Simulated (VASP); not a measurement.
# Cs (Im-3m) in VASP: a series of runs

The runs below take Cs through single point, with r2SCAN.

Everything below comes from runs of VASP 6.6.1. Logs are shortened: lines on timing, memory, paths and dates and some standing lists are left out, and cuts for length are marked.

## 1. The cell of the first run

Symmetry: Im-3m, No. 229, cubic system. Conventional cell: a = 6.270 Å, b = 6.270 Å, c = 6.270 Å, α = 90.00°, β = 90.00°, γ = 90.00°.

## 2. Single point, r2SCAN

POSCAR reads:

```
Cs
1.0
   -3.1348857123      3.1348857123      3.1348857123
    3.1348857123     -3.1348857123      3.1348857123
    3.1348857123      3.1348857123     -3.1348857123
Cs
1
Direct
    0.0000000000      0.0000000000      0.0000000000
```

INCAR.step1 reads:

```
SYSTEM = Cs
ALGO = Normal ; EDIFF = 1E-4
ENCUT = 520 ; GGA = PE
ISMEAR = 0 ; LASPH = .True.
LCHARG = .False. ; LREAL = .False.
LWAVE = .True. ; NBANDS = 10
NELM = 80 ; PREC = Accurate
SIGMA = 0.1
```

INCAR.step2 reads:

```
SYSTEM = Cs
ALGO = Normal ; EDIFF = 1E-6
ENCUT = 520 ; ISIF = 2
ISMEAR = 0 ; ISTART = 1
LASPH = .True. ; LCHARG = .False.
LMIXTAU = .True. ; LREAL = .False.
LWAVE = .False. ; METAGGA = R2SCAN
NBANDS = 10 ; NELM = 80
PREC = Accurate ; SIGMA = 0.1
```

KPOINTS reads:

```
k-points
0
Gamma
  7 7 7
  0 0 0
```

Potentials or basis: VASP PAW PBE potentials, release 64 (Cs_sv).

On the command line:

```bash
> cat potpaw_PBE.64/Cs_sv/POTCAR > POTCAR
> cp INCAR.step1 INCAR
> mpirun -np 1 vasp_std > vasp.out
> cp INCAR.step2 INCAR
> mpirun -np 1 vasp_std > vasp.out
```

OUTCAR:

```text
SYSTEM = Cs
   EDIFF = 1E-6
   ENCUT = 520
   ISIF = 2
   ISMEAR = 0
   ISTART = 1
   LASPH = .True.
   LREAL = .False.
   METAGGA = R2SCAN
   NELM = 80
   PREC = Accurate

 ion  position               nearest neighbor table
   1  0.000  0.000  0.000-

  LATTYP: Found a body centered cubic cell.
 ALAT       =     6.2697714246

  Lattice vectors:

 A1 = (  -3.1348857123,   3.1348857123,   3.1348857123)
 A2 = (   3.1348857123,  -3.1348857123,   3.1348857123)
 A3 = (   3.1348857123,   3.1348857123,  -3.1348857123)

Analysis of symmetry for initial positions (statically):
=====================================================================
 Subroutine PRICEL returns:
 Original cell was already a primitive cell.

 Routine SETGRP: Setting up the symmetry group for a
 body centered cubic supercell.

 Subroutine GETGRP returns: Found 48 space group operations
 (whereof 48 operations were pure point group operations)
 out of a pool of 48 trial point group operations.

The static configuration has the point symmetry O_h .

Analysis of symmetry for dynamics (positions and initial velocities):
=====================================================================
 Subroutine PRICEL returns:
 Original cell was already a primitive cell.

 Routine SETGRP: Setting up the symmetry group for a
 body centered cubic supercell.

 Subroutine GETGRP returns: Found 48 space group operations
 (whereof 48 operations were pure point group operations)
 out of a pool of 48 trial point group operations.

The dynamic configuration has the point symmetry O_h .

 Subroutine INISYM returns: Found 48 space group operations
 (whereof 48 operations are pure point group operations),
 and found     1 'primitive' translations

----------------------------------------------------------------------------------------

                                     Primitive cell

  volume of cell :     123.2325

  direct lattice vectors                    reciprocal lattice vectors
    -3.134885712  3.134885712  3.134885712     0.000000000  0.159495448  0.159495448
     3.134885712 -3.134885712  3.134885712     0.159495448  0.000000000  0.159495448
     3.134885712  3.134885712 -3.134885712     0.159495448  0.159495448  0.000000000

  length of vectors
     5.429781330  5.429781330  5.429781330     0.225560625  0.225560625  0.225560625

  position of ions in fractional coordinates (direct lattice)
     0.000000000  0.000000000  0.000000000

  ion indices of the primitive-cell ions
   primitive index   ion index
                 1           1

----------------------------------------------------------------------------------------

 KPOINTS: k-points

Automatic generation of k-mesh.
 Grid dimensions read from file:
 generate k-points for:    7    7    7

 Generating k-lattice:

  Cartesian coordinates                     Fractional coordinates (reciprocal lattice)
     0.000000000  0.022785064  0.022785064     0.142857143  0.000000000  0.000000000
     0.022785064  0.000000000  0.022785064     0.000000000  0.142857143  0.000000000
     0.022785064  0.022785064  0.000000000     0.000000000  0.000000000  0.142857143

  Length of vectors
     0.032222946  0.032222946  0.032222946

  Shift w.r.t. Gamma in fractional coordinates (k-lattice)
     0.000000000  0.000000000  0.000000000

 Subroutine IBZKPT returns following result:
 ===========================================

 Found     20 irreducible k-points:

 Following reciprocal coordinates:
            Coordinates               Weight
  0.000000  0.000000  0.000000      1.000000
  0.142857  0.000000  0.000000     12.000000
  0.285714  0.000000  0.000000     12.000000
  0.428571  0.000000  0.000000     12.000000
  0.142857  0.142857  0.000000     24.000000
  0.285714  0.142857 -0.000000     48.000000
[... 12 lines left out ...]
 -0.428571 -0.428571  0.285714      8.000000
 -0.428571  0.428571  0.428571      6.000000
   k-points           NKPTS =     20   k-points in BZ     NKDIM =     20   number of bands    NBANDS=     10
   number of dos      NEDOS =    301   number of ions     NIONS =      1
   total plane-waves  NPLWV =  64000
   dimension x,y,z NGX =    40 NGY =   40 NGZ =   40
   dimension x,y,z NGXF=    80 NGYF=   80 NGZF=   80
   ions per type =               1
   NGX,Y,Z   is equivalent  to a cutoff of  12.25, 12.25, 12.25 a.u.
   NGXF,Y,Z  is equivalent  to a cutoff of  24.49, 24.49, 24.49 a.u.
 SYSTEM =  Cs
   PREC   = accura    normal or accurate (medium, high low for compatibility)
   ISTART =      1    job   : 0-new  1-cont  2-samecut
   ICHARG =      0    charge: 1-file 2-atom 10-const
   ISPIN  =      1    spin polarized calculation?
   LNONCOLLINEAR =      F non collinear calculations
   LSORBIT =      F    spin-orbit coupling
   LASPH  =      T    aspherical Exc in radial PAW
   ENCUT  =  520.0 eV  38.22 Ry    6.18 a.u.  10.10 10.10 10.10*2*pi/ulx,y,z
   NELM   =     80;   NELMIN=  2; NELMDL=  0     # of ELM steps
   EDIFF  = 0.1E-05   stopping-criterion for ELM
   LREAL  =      F    real-space projection
   EDIFFG = 0.1E-04   stopping-criterion for IOM
   NSW    =      0    number of steps for IOM
   IBRION =     -1    ionic relax: 0-MD 1-quasi-New 2-CG
   NFREE  =      0    steps in history (QN), initial steepest desc. (CG)
   ISIF   =      2    stress and relaxation
   ISYM   =      2    0-nonsym 1-usesym 2-fastsym
   POTIM  = 0.5000    time-step for ionic-motion
   TEBEG  =    0.0;   TEEND  =   0.0 temperature during run
   PSTRESS=    0.0 pullay stress
   NELECT =       9.0000    total number of electrons
   NUPDOWN=      -1.0000    fix difference up-down
   EMIN   =  10.00;   EMAX   =-10.00  energy-range for DOS
   EFERMI =   0.00;   METHOD = LEGACY
   ISMEAR =     0;   SIGMA  =   0.10  broadening in eV -4-tet -1-fermi 0-gaus
   EFERMI_NEDOS =   21; number of points for ismear=-14 and -15
   IALGO  =     38    algorithm
   IMIX   =      4    mixing-type and parameters
     AMIX     =   0.40;   BMIX     =  1.00
     AMIX_MAG =   1.60;   BMIX_MAG =  1.00
  volume/ion in A,a.u.               =     123.23       831.61
  Fermi-wavevector in a.u.,A,eV,Ry     =   0.684301  1.293142  6.371174  0.468268
  Thomas-Fermi vector in A             =   1.763915
   LORBIT       =      0    0 simple, 1 ext, 2 COOP (PROOUT), +10 PAW based schemes
   METAGGA = R2SCAN    functional components
   LHFCALC =     F    Hartree Fock is set to
   AEXX    =    0.0000 exact exchange contribution
   IVDW    =     0    specifies the selected vdW correction
   LEPSILON=     F    determine dielectric tensor
   LRPA    =     F    only Hartree local field effects (RPA)
 non-spin polarized calculation
 Gauss-broadening in eV      SIGMA  =   0.10
  energy-cutoff  :      520.00
  volume of cell :      123.23
 maximum number of plane-waves:      3337
   NGX = 21   NGY = 21   NGZ = 21

 number of electron       8.9999999 magnetization

 Free energy of the ion-electron system (eV)
  ---------------------------------------------------
  ext. energy  EPLUGINS =         0.00000000
  ---------------------------------------------------
  free energy    TOTEN  =       -25.02433652 eV

  energy without entropy =      -25.01794103  energy(sigma->0) =      -25.02113878

 E-fermi :   0.3755     XC(G=0):  -5.4575

 val. band max:        0.3422587647   @ k =  -0.2857   0.4286   0.1429
 cond. band min:       0.4549949476   @ k =  -0.4286   0.4286   0.1429
 fundamental gap:      0.1127361829
 Fermi energy:         0.3755236025

 k-point     1 :       0.0000    0.0000    0.0000
  band No.  band energies     occupation
      1     -24.4609      2.00000
      2     -10.8363      2.00000
      3     -10.8363      2.00000
      4     -10.8363      2.00000
      5      -1.3373      2.00000
      6       3.1447      0.00000
      7       3.1447      0.00000
      8       3.1447      0.00000
      9       3.9740      0.00000
     10       3.9740      0.00000

 k-point     2 :       0.1429    0.0000    0.0000
  band No.  band energies     occupation
      1     -24.4599      2.00000
      2     -10.8576      2.00000
      3     -10.8430      2.00000
      4     -10.8363      2.00000
      5      -1.1169      2.00000
      6       2.8369      0.00000
      7       2.9009      0.00000
      8       3.3613      0.00000
      9       3.7458      0.00000
     10       3.9279      0.00000

 k-point     3 :       0.2857    0.0000    0.0000
  band No.  band energies     occupation
      1     -24.4577      2.00000
      2     -10.9046      2.00000
      3     -10.8582      2.00000
      4     -10.8365      2.00000
      5      -0.5122      2.00000
      6       2.0410      0.00000
      7       2.5042      0.00000
      8       3.8780      0.00000
      9       3.9750      0.00000
     10       3.9915      0.00000

 k-point     4 :       0.4286    0.0000    0.0000
  band No.  band energies     occupation
      1     -24.4559      2.00000
      2     -10.9414      2.00000
      3     -10.8703      2.00000
      4     -10.8366      2.00000
      5       0.2760      1.84061
      6       1.3131      0.00000
      7       2.2628      0.00000
      8       3.8892      0.00000
      9       4.2832      0.00000
     10       4.9521      0.00000
[... 170 lines left out ...]
 k-point    18 :      -0.4286    0.4286    0.2857
  band No.  band energies     occupation
      1     -24.4534      2.00000
      2     -10.9226      2.00000
      3     -10.8956      2.00000
      4     -10.8846      2.00000
      5       0.8133      0.00000
      6       1.3250      0.00000
      7       2.6577      0.00000
      8       2.8599      0.00000
      9       3.6947      0.00000
     10       4.7611      0.00000

 k-point    19 :      -0.4286   -0.4286    0.2857
  band No.  band energies     occupation
      1     -24.4526      2.00000
      2     -10.9154      2.00000
      3     -10.9154      2.00000
      4     -10.8877      2.00000
      5       1.1378      0.00000
      6       1.1378      0.00000
      7       2.3611      0.00000
      8       3.5165      0.00000
      9       3.5165      0.00000
     10       4.8421      0.00000

 k-point    20 :      -0.4286    0.4286    0.4286
  band No.  band energies     occupation
      1     -24.4520      2.00000
      2     -10.9133      2.00000
      3     -10.9095      2.00000
      4     -10.9095      2.00000
      5       1.0313      0.00000
      6       1.1600      0.00000
      7       3.2273      0.00000
      8       3.2880      0.00000
      9       3.2880      0.00000
     10       4.8562      0.00000

------------------------ aborting loop because EDIFF is reached ----------------------------------------

  FORCE on cell =-STRESS in cart. coord.  units (eV):
  Direction    XX          YY          ZZ          XY          YZ          ZX
  --------------------------------------------------------------------------------------
  -------------------------------------------------------------------------------------
  Total       -0.0069615     -0.0069615     -0.0069615     -0.0000000      0.0000000     -0.0000000
  in kB       -0.0905086     -0.0905086     -0.0905086     -0.0000000      0.0000000     -0.0000000
  external PRESSURE =      -0.0905086 kB  Pullay stress =       0.0000000 kB

 VOLUME and BASIS-vectors are now :
 -----------------------------------------------------------------------------
  energy-cutoff  :      520.00
  volume of cell :      123.23
      direct lattice vectors                 reciprocal lattice vectors
    -3.134885712  3.134885712  3.134885712     0.000000000  0.159495448  0.159495448
     3.134885712 -3.134885712  3.134885712     0.159495448  0.000000000  0.159495448
     3.134885712  3.134885712 -3.134885712     0.159495448  0.159495448  0.000000000

 POSITION                                       TOTAL-FORCE (eV/Angst)
 -----------------------------------------------------------------------------------
      0.00000      0.00000      0.00000         0.000000      0.000000      0.000000
 -----------------------------------------------------------------------------------
    total drift:                                0.000000     -0.000000     -0.000000

  FREE ENERGIE OF THE ION-ELECTRON SYSTEM (eV)
  ---------------------------------------------------
  free  energy   TOTEN  =       -25.0243365231 eV

  energy  without entropy=      -25.0179410285  energy(sigma->0) =      -25.02113878
```

Run time: 2.2 min. Hardware: 1 thread of Intel Xeon 8481C, shared host; peak memory 0.26 GiB.

Results:

```yaml
Free_energy: -25.0243 eV
Pressure: 0.0 GPa
Band_gap_on_the_k_mesh: zero (an odd number of electrons rules out a gap without spin polarisation)
```

Caveat: the PAW data sets were made with another functional, which shifts forces and pressure a little; spin-orbit coupling is left out, which moves the levels of the heavy elements.

(Continued in part 2 of 2.)

The gap in the log of VASP goes by the Fermi energy; the results here count the filled bands.